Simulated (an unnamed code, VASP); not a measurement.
Two plane-wave programs on MgH8C2S2N2O4

```
Mg H C S N O
1.0
     7.83812    0.00000   -0.12454
     0.00000    8.99383    0.00000
    -3.09777    0.00000    6.72393
Mg H C S N O
2 16 4 4 4 8
Direct
  0.00000 0.00000 0.00000
  0.00000 0.50000 0.50000
  0.24355 0.94420 0.83540
  0.75645 0.44420 0.66460
  0.75645 0.05580 0.16460
  0.24355 0.55580 0.33540
  0.86357 0.20262 0.67839
  0.13643 0.70262 0.82161
  0.13643 0.79738 0.32161
  0.86357 0.29738 0.17839
  0.78167 0.04215 0.60499
  0.21833 0.54215 0.89501
  0.21833 0.95785 0.39501
  0.78167 0.45785 0.10499
  0.32296 0.88216 0.05209
  0.67704 0.38216 0.44791
  0.67704 0.11784 0.94791
  0.32296 0.61784 0.55209
  0.72374 0.70990 0.85346
  0.27626 0.20990 0.64654
  0.27626 0.29010 0.14654
  0.72374 0.79010 0.35346
  0.59671 0.55765 0.80595
  0.40329 0.05765 0.69405
  0.40329 0.44235 0.19405
  0.59671 0.94235 0.30595
  0.81491 0.81899 0.89030
  0.18509 0.31899 0.60970
  0.18509 0.18101 0.10970
  0.81491 0.68101 0.39030
  0.20361 0.88603 0.92568
  0.79639 0.38603 0.57432
  0.79639 0.11397 0.07432
  0.20361 0.61397 0.42568
  0.87699 0.09675 0.72049
  0.12301 0.59675 0.77951
  0.12301 0.90325 0.27951
  0.87699 0.40325 0.22049
```

Alike in both runs: functional PBEsol; k mesh 4 × 4 × 4; occupations gaussian, width 0.02 eV; no spin polarisation.

The unnamed code relaxed the structure, and its values are those at the end. VASP's run is a single point on that final structure, the one shown.

```csv
,VASP,unnamed code
version,VASP 6.6.1,unnamed code
potentials or method,"VASP PAW PBE potentials, release 64 (Mg, H, C, S, N, O)","scalar-relativistic, plane waves, PAW"
plane-wave cutoff (eV),600,420
valence electrons in the cell,128,144
```

|  | VASP | unnamed code | unnamed code less VASP |
| --- | --- | --- | --- |
| gap on the k mesh at the Fermi level (eV) | 4.37 | 4.36 | -0.009 |
| least direct gap on the mesh (eV) | 4.37 | 4.36 | -0.009 |
| pressure (GPa) | -0.1 | 0.0 | +0.08 |
| rms of the force components (eV/Å) | 0.126 | 0.001 | -0.1245 |

VASP's potentials were made for PBE, not for PBEsol. The functional is the same, so the differences come from potentials, cutoffs and numerics. VASP's potentials hold 128 valence electrons a cell and the unnamed code's 144, so a difference there can come from the potentials and not from the codes.

Cost of the runs:

- unnamed code: 148 s of wall time on 8 threads of an Arm Neoverse V2, started by `dft run input.yaml --threads 8 --pin off --max-ram 22528MiB --backend cpu --events-out ev --progress --plain --runs-dir out`.

Each run was timed once on a host shared with other jobs, which can slow it. The unnamed code's time covers its whole relaxation, of 8 steps. The unnamed code was a development build. These times show the scale of the cost.
